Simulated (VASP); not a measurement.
Crystal: LiPr3N2.

```
Li Pr N
1.0
     5.91148    0.00000    0.00000
    -2.95574    5.11950    0.00000
     0.00000    0.00000    3.81563
Li Pr N
1 3 2
Direct
  0.00000 0.00000 0.00000
  0.50000 0.00000 0.50000
  0.50000 0.50000 0.50000
  0.00000 0.50000 0.50000
  0.33333 0.66667 0.00000
  0.66667 0.33333 0.00000
```

The cell was generated, and may not be a known phase.

| Quantity | Value |
| --- | --- |
| Program | VASP 6.6.1 |
| Task | relaxation of cell and atoms |
| Functional | PBE |
| Potentials or basis | VASP PAW PBE potentials, release 64 (Li_sv, Pr_3, N), 4f in core |
| Cutoff | 750 eV |
| k mesh | 3 × 3 × 4 |
| Occupations | gaussian, width 0.2 eV |
| Spin | no spin polarisation |

At the start: pressure 11.1 GPa; volume 19.25 Å³/atom.

Problem. How do energy, volume and symmetry change on relaxing?

Solution. Over 6 steps the energy falls by 446.3 meV/atom and the volume is 22.64 Å³/atom (+17.6 %); space group P6/mmm (No. 191, to 0.1 Å) before and after.

The path:
```csv
step,energy change (eV),largest force (eV/Å),pressure (GPa),volume (Å³)
1,0.0000,0.0000,11.09,115.48
2,-2.3586,0.0000,-2.02,137.81
3,-2.4622,0.0000,-4.79,145.38
4,-2.4641,0.0000,-4.08,143.38
5,-2.6532,0.0000,1.50,133.51
6,-2.6775,0.0000,-0.03,135.85
```

Final structure:
```
Li Pr N
1.0
     6.83871    0.00000    0.00000
    -3.41935    5.92249    0.00000
     0.00000    0.00000    3.35421
Li Pr N
1 3 2
Direct
  0.00000 0.00000 0.00000
  0.50000 0.00000 0.50000
  0.50000 0.50000 0.50000
  0.00000 0.50000 0.50000
  0.33333 0.66667 0.00000
  0.66667 0.33333 0.00000
```

Caveat: the k points lie up to 0.47 Å⁻¹ apart in the final cell, too coarse for converged energies and pressures of a metal; the volume moved by over 15 % at a fixed basis, so the end points are rough; the run has no spin polarisation.

The PBE cell relaxation behind this (6 atoms in its input) took 5.3 min (wall time) on one MPI rank of Intel Xeon Platinum 8488C (Sapphire Rapids). Command: `mpirun -np 1 vasp_std > vasp.out`. The host was shared, so the time is rough.
